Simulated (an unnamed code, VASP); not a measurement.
# Two plane-wave programs on Si3S2

The input INCAR:

```
ALGO = Normal ; EDIFF = 1E-7
EDIFFG = -0.04 ; ENCUT = 600
GGA = PE ; IBRION = 2
ISIF = 3 ; ISMEAR = 0
LASPH = T ; LCHARG = F
LREAL = F ; LWAVE = F
NELM = 80 ; NSW = 90
PREC = Accurate ; SIGMA = 0.1
```

File KPOINTS:

```
k-points
0
Gamma
  6 6 4
```

Contents of POSCAR:

```
Si3S2
1.0
    3.9782418182      0.0000000000      0.0000000000
   -1.9891209091      3.4452584770      0.0000000000
    0.0000000000      0.0000000000      6.1894980573
Si S
3 2
Direct
    0.0000000000      0.0000000000      0.0000000000
    0.3333333333      0.6666666667      0.6450000000
    0.6666666667      0.3333333333      0.3550000000
    0.3333333333      0.6666666667      0.2450000000
    0.6666666667      0.3333333333      0.7550000000
```

Input for the unnamed code:

```yaml
crystal:
  lattice:
    - [3.9782418182, 0.0, 0.0]
    - [-1.9891209091, 3.445258477, 0.0]
    - [0.0, 0.0, 6.1894980573]
  atoms:
    - { symbol: Si, position: [0.0, 0.0, 0.0] }
    - { symbol: Si, position: [0.3333333333, 0.6666666667, 0.645] }
    - { symbol: Si, position: [0.6666666667, 0.3333333333, 0.355] }
    - { symbol: S, position: [0.3333333333, 0.6666666667, 0.245] }
    - { symbol: S, position: [0.6666666667, 0.3333333333, 0.755] }
basis:
  ecutwfc: 420
kpoints:
  mp_grid: { grid: [6, 6, 4] }
hamiltonian:
  xc: pbe
scf:
  occupations: { method: gaussian, width: 0.1 }
  lower_state_search: "off"
output:
  forces: true
  stress: true
  eigenvalues: true
relax:
  adjacent_minimum: "off"
  f_tol: 0.04
  max_steps: 70
  cell: { stress_tol: 0.4 }
```

Alike in both runs: task relaxation of cell and atoms; functional PBE; k mesh 6 × 6 × 4; occupations gaussian, width 0.1 eV; no spin polarisation.

```csv
,VASP,unnamed code
version,VASP 6.6.1,unnamed code
potentials or method,"VASP PAW PBE potentials, release 64 (Si, S), cutoff 600 eV","scalar-relativistic, plane waves, PAW"
valence electrons in the cell,24,24
```

|  | VASP | unnamed code | unnamed code less VASP |
| --- | --- | --- | --- |
| gap on the k mesh at the Fermi level, each at its own relaxed structure (eV) | none | none | - |
| relaxed volume (Å³/atom) | 21.93 | 17.18 | -4.746 |
| relaxed length of the cell vector where the two differ most in proportion (Å) | 4.662 | 4.229 | -0.4329 |

A gap of «none» marks a metal or a gap that the smearing closes. One of these differences is far larger than is usual between the two programs; its cause wasn't traced.

Noted on VASP's run: the volume moved by over 15 %.
